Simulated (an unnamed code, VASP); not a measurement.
**Ta2B2O: VASP beside the unnamed code**

```xyz
5
Lattice="-1.8147 1.8147 4.5924 1.8147 -1.8147 4.5924 1.8147 1.8147 -4.5924" Properties=species:S:1:pos:R:3 pbc="T T T"
Ta    0.0000    1.8147    0.0000
Ta    1.8147    0.0000    0.0000
B     0.0000    1.8147    2.2962
B     1.8147    0.0000    2.2962
O     0.0000    0.0000    4.5924
```

Alike in both runs: task relaxation of cell and atoms; functional PBE; k mesh 6 × 6 × 6; occupations gaussian, width 0.1 eV; no spin polarisation.

```csv
,VASP,unnamed code
version,VASP 6.6.1,unnamed code
potentials or method,"VASP PAW PBE potentials, release 64 (Ta_pv, B, O), cutoff 600 eV","scalar-relativistic, plane waves, PAW"
valence electrons in the cell,34,38
```

```csv
,VASP,unnamed code,unnamed code less VASP
"gap on the k mesh at the Fermi level, each at its own relaxed structure (eV)",none,none,-
relaxed volume (Å³/atom),15.27,15.24,-0.026
relaxed cell length with the largest relative difference (Å),5.421,5.420,-0.0014
```

A gap of «none» marks a metal or a gap that the smearing closes. VASP's potentials hold 34 valence electrons a cell and the unnamed code's 38, so a difference there can come from the potentials and not from the codes.

The k mesh is coarse, so the values compare programs but aren't converged. Spin-orbit coupling is off throughout. Noted on VASP's run: the volume moved by over 15 %.

Cost of the runs:

- unnamed code: 21 s of wall time on 1 thread of an Arm Neoverse V2, started by `dft run input.yaml --threads 1 --pin off --max-ram 2560MiB --backend cpu --events-out ev --progress --plain --runs-dir out`.

Each run was timed once on a host shared with other jobs, which can slow it. The unnamed code's time covers its whole relaxation, of 8 steps. The unnamed code was a development build.
